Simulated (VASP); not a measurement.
Write the native input for VASP 6.6.1 that does the following.

```yaml
Task: relaxation of cell and atoms
Functional: LDA
Potentials_or_basis: VASP PAW LDA potentials, release 64 (H, Cl)
Cutoff: 500 eV
k_mesh: 10 × 10 × 10
Occupations: gaussian, width 0.01 eV
Spin: no spin polarisation
Target_pressure: 30 GPa
Dipole_correction: no
Further_INCAR_settings: ALGO = Normal; EDIFF = 1e-07; IBRION = 2; EDIFFG = -0.001; NSW = 80; ISIF = 3
```

The structure of HCl lies in POSCAR:

```
HCl
1.0
   -1.8037776784      1.8035689306      2.4953680971
    1.8037776784     -1.8035689306      2.4953680971
    1.8037776784      1.8035689306     -2.4953680971
H Cl
1 1
Direct
    0.7029663459      0.7029663459      0.0000000000
    0.9650336541      0.9650336541      0.0000000000
```

One way to write it, as run:

INCAR

```
  PREC = Accurate
  ENCUT = 500
  EDIFF = 1E-7
  ISMEAR = 0
  SIGMA = 0.01
  LREAL = F
  LASPH = T
  NELM = 120
  ALGO = Normal
  ISIF = 3
  LWAVE = F
  LCHARG = F
  GGA = CA
  IBRION = 2
  NSW = 80
  EDIFFG = -0.001
  PSTRESS = 300.0
  GGA_COMPAT = F
  NELMIN = 4
```

KPOINTS

```
Automatic mesh
0
Gamma
  10 10 10
```

Potentials or basis: VASP PAW LDA potentials, release 64 (H, Cl).

Command:

```sh
$ cat potpaw_LDA.64/H/POTCAR potpaw_LDA.64/Cl/POTCAR > POTCAR
$ mpirun -np 1 vasp_std > vasp.out
```

It gave:

- Relaxed volume: 9.41 Å³/atom
- Relaxed cell: a = 2.991 Å, b = 2.991 Å, c = 2.991 Å, α = 120.33°, β = 120.33°, γ = 89.43°
- Space group after relaxing (to 0.1 Å): I4mm (No. 107)
- Energy change on relaxing (the run minimises the enthalpy): +359.4 meV/atom
- Ionic steps: 19
- Pressure after relaxing: 30.0 GPa
- Band gap on the k mesh: 1.26 eV (least direct gap 3.85 eV)

Caveat: the cell is relaxed towards a set pressure, so the run minimises the enthalpy, not the energy; the volume moved by over 15 % at a fixed basis, so the end points are rough.

It took 4.1 min on 1 thread of Intel(R) Xeon(R) Processor (Emerald Rapids), with other jobs on the host, peak memory 0.17 GiB.
